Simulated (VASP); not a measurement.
# PbF2 in VASP: notebook, part 2 of 2

VASP 6.6.1. The steps go on from the part before.

**4. Single point, PBE, collinear spin**

INCAR reads:

```
PREC = Accurate
ENCUT = 600
EDIFF = 1E-6
ISMEAR = 0
SIGMA = 0.1
LREAL = False
LASPH = True
NELM = 200
ALGO = Normal
ISIF = 2
LWAVE = False
LCHARG = False
ISPIN = 2
MAGMOM = 0.1 0 0
LORBIT = 11
GGA = PE
NBANDS = 25
GGA_COMPAT = False
```

KPOINTS reads:

```
Automatic mesh
0
Gamma
  4 4 4
```

POSCAR reads:

```
PbF2
1.0
    0.0000000000      2.9579484323      2.9579484323
    2.9579484323      0.0000000000      2.9579484323
    2.9579484323      2.9579484323      0.0000000000
Pb F
1 2
Direct
    0.0000000000      0.0000000000      0.0000000000
    0.7500000000      0.7500000000      0.7500000000
    0.2500000000      0.2500000000      0.2500000000
```

Command:

```
cat potpaw_PBE.64/Pb_d/POTCAR potpaw_PBE.64/F/POTCAR > POTCAR
mpirun -np 1 vasp_std > vasp.out
```

It took 51 s on 1 thread of Intel Xeon 8259CL, shared host; peak memory 0.24 GiB.

The run converged. Its results:

```yaml
Free_energy: -14.3318 eV
Pressure: 2.9 GPa
Band_gap_on_the_k_mesh: 4.42 eV (least direct gap 4.56 eV)
Net_moment: 0.00 μB per cell
Valence_electrons_inside_the_program's_atomic_spheres: Pb 11.71; F 6.07
```

Levels at points of the mesh, in eV from the valence-band top:
Spin up:
| k point | band 12 | band 13 | band 14 | band 15 | band 16 | band 17 |
| --- | --- | --- | --- | --- | --- | --- |
| (0.00, 0.00, 0.00) | -2.02 | -2.02 | -2.02 | 6.78 | 6.78 | 6.78 |
| (0.50, 0.00, 0.00) | -2.18 | -2.18 | -0.04 | 5.03 | 7.69 | 7.69 |
| (0.50, 0.50, 0.00) | -1.59 | -1.59 | -0.15 | 4.42 | 7.92 | 7.92 |
Spin down:
| k point | band 11 | band 12 | band 13 | band 14 | band 15 | band 16 | band 17 | band 18 |
| --- | --- | --- | --- | --- | --- | --- | --- | --- |
| (0.00, 0.00, 0.00) | -2.51 | -2.02 | -2.02 | -2.02 | 6.78 | 6.78 | 6.78 | 10.66 |
| (0.50, 0.00, 0.00) | -2.72 | -2.18 | -2.18 | -0.04 | 5.03 | 7.69 | 7.69 | 13.23 |
| (0.50, 0.50, 0.00) | -1.59 | -1.59 | -1.59 | -0.15 | 4.42 | 7.92 | 7.92 | 8.95 |

Caveat: the k points lie up to 0.46 Å⁻¹ apart; spin-orbit coupling is left out, which moves the levels of the heavy elements. A k mesh can miss the band edges.

**5. Single point, PBE**

This run uses another cell than the first one, of 17.37 Å³/atom.

INCAR reads:

```
SYSTEM = PbF2
PREC = Accurate
ENCUT = 600
EDIFF = 1E-6
ISMEAR = 0
SIGMA = 0.1
LREAL = .False.
LASPH = .True.
NELM = 120
ALGO = Normal
ISIF = 2
LWAVE = .False.
LCHARG = .False.
GGA = PE
NBANDS = 21
GGA_COMPAT = .False.
```

KPOINTS reads:

```
regular mesh
0
Gamma
  4 4 4
  0 0 0
```

POSCAR reads:

```
PbF2
1.0
   -0.0433526575      2.9204045692      3.0227713936
    2.9400141536     -0.0214503618      3.0008690978
    2.9339035357      2.8923916556     -0.0153397439
Pb F
1 2
Direct
    0.0000000000      0.0000000000      0.0000000000
    0.7500000000      0.7500000000      0.7500000000
    0.2500000000      0.2500000000      0.2500000000
```

Potentials or basis: VASP PAW PBE potentials, release 64 (Pb_d, F).

Command:

```
cat potpaw_PBE.64/Pb_d/POTCAR potpaw_PBE.64/F/POTCAR > POTCAR
mpirun -np 1 vasp_std > vasp.out
```

OUTCAR:

```text
SYSTEM = PbF2
   PREC = Accurate
   ENCUT = 600
   EDIFF = 1E-6
   ISMEAR = 0
   LREAL = .False.
   LASPH = .True.
   NELM = 120
   ISIF = 2
   GGA = PE

 ion  position               nearest neighbor table
   1  0.000  0.000  0.000-   2 2.55   3 2.55   2 2.56   3 2.56   2 2.57   3 2.57   2 2.59   3 2.59

   2  0.750  0.750  0.750-   1 2.55   1 2.56   1 2.57   1 2.59
   3  0.250  0.250  0.250-   1 2.55   1 2.56   1 2.57   1 2.59

  LATTYP: Found a triclinic cell.
 ALAT       =     4.2011139813
 B/A-ratio  =     0.9973365544
 C/A-ratio  =     0.9806794063
[... 773 lines left out ...]

  FORCE on cell =-STRESS in cart. coord.  units (eV):
  Direction    XX          YY          ZZ          XY          YZ          ZX
  --------------------------------------------------------------------------------------
  -------------------------------------------------------------------------------------
  Total        0.8051057      1.0456687      0.4538109      0.1793078     -0.0134502      0.1360605
  in kB       24.7515152     32.1471898     13.9515926      5.5124935     -0.4135030      4.1829323
  external PRESSURE =      23.6167658 kB  Pullay stress =       0.0000000 kB

 VOLUME and BASIS-vectors are now :
 -----------------------------------------------------------------------------
  energy-cutoff  :      600.00
  volume of cell :       52.11
      direct lattice vectors                 reciprocal lattice vectors
    -0.043352658  2.920404569  3.022771394    -0.166542851  0.169804872  0.164379285
     2.940014154 -0.021450362  3.000869098     0.168624355 -0.170159764  0.166815680
     2.933903536  2.892391656 -0.015339744     0.169406365  0.173023278 -0.164734176

 POSITION                                       TOTAL-FORCE (eV/Angst)
 -----------------------------------------------------------------------------------
      0.00000      0.00000      0.00000         0.000000     -0.000000     -0.000000
      4.37292      4.34351      4.50623         0.002639     -0.036465     -0.048367
      1.45764      1.44784      1.50208        -0.002639      0.036465      0.048367
 -----------------------------------------------------------------------------------
    total drift:                                0.000000      0.000000      0.000000

  FREE ENERGIE OF THE ION-ELECTRON SYSTEM (eV)
  ---------------------------------------------------
  free  energy   TOTEN  =       -14.3306554420 eV

  energy  without entropy=      -14.3306554420  energy(sigma->0) =      -14.33065544
```

stdout:

```text
POSCAR found type information on POSCAR PbF
 POSCAR found :  2 types and       3 ions
 scaLAPACK will be used
 LDA part: xc-table for (Slater+PW92), standard interpolation
 POSCAR, INCAR and KPOINTS ok, starting setup
 FFT: planning ... GRIDC
 FFT: planning ... GRID_SOFT
 FFT: planning ... GRID
 WAVECAR not read
 entering main loop
```

It took 69 s on 1 thread of Intel Xeon 8259CL, shared host; peak memory 0.22 GiB.

Results:

```
Free energy            : -14.3307 eV
Pressure               : 2.4 GPa
Largest force          : 0.061 eV/Å
Band gap on the k mesh : 4.32 eV (least direct gap 4.52 eV)
```

Forces in eV/Å, atoms in the order of the input:
```
Pb   0.000  0.000  0.000
F    0.003 -0.036 -0.048
F   -0.003  0.036  0.048
```

Levels at points of the mesh, in eV from the valence-band top:
```csv
k point,band 11,band 12,band 13,band 14,band 15,band 16,band 17,band 18
"(0.00, 0.00, 0.00)",-2.47,-2.15,-2.01,-1.90,6.55,6.76,6.88,10.59
"(0.50, 0.00, 0.00)",-2.67,-2.20,-2.16,-0.11,4.88,7.60,7.73,13.21
"(0.00, 0.50, 0.00)",-2.70,-2.21,-2.16,-0.08,4.96,7.50,7.75,13.18
"(0.50, 0.50, 0.00)",-1.67,-1.60,-1.53,-0.10,4.42,7.75,7.98,8.91
"(0.00, 0.00, 0.50)",-2.66,-2.20,-2.17,-0.08,4.98,7.53,7.68,13.16
"(0.50, 0.00, 0.50)",-1.67,-1.57,-1.52,-0.28,4.32,7.71,7.93,8.93
"(0.00, 0.50, 0.50)",-1.68,-1.59,-1.52,-0.21,4.35,7.71,7.97,8.91
"(0.50, 0.50, 0.50)",-2.68,-2.21,-2.17,-0.06,5.04,7.51,7.64,13.14
```

Caveat: the k points lie up to 0.46 Å⁻¹ apart; spin-orbit coupling is left out, which moves the levels of the heavy elements. A k mesh can miss the band edges.

**6. The runs side by side**

| spin | cell | gap on the mesh (eV) | pressure (GPa) | moment (μB) | largest force (eV/Å) |
| --- | --- | --- | --- | --- | --- |
| collinear, zero start | a = 4.183 Å, angles 60.0°, 3 atoms, atomic positions A | 4.42 | 2.9 | 0.00 | - |
| off | a = 4.183 Å, angles 60.0°, 3 atoms, atomic positions B | 4.41 | 2.9 | - | 0.14 |
| collinear | a = 4.183 Å, angles 60.0°, 3 atoms, atomic positions A | 4.42 | 2.9 | 0.00 | - |
| off | a = 4.203, b = 4.201, c = 4.120 Å, angles 60.5, 61.5, 59.8°, 3 atoms, atomic positions A | 4.32 | 2.4 | - | 0.06 |

Alike in all rows: task single point; level PBE; potentials or basis VASP PAW PBE potentials, release 64 (Pb_d, F); k mesh 4 × 4 × 4; cutoff (eV) 600; smearing gaussian 0.1 eV.

Caveats: all runs use coarse meshes; spin-orbit coupling is left out, which moves the levels of the heavy elements.

Total energies depend on the potentials used, so only differences within one code and one set of settings carry meaning.
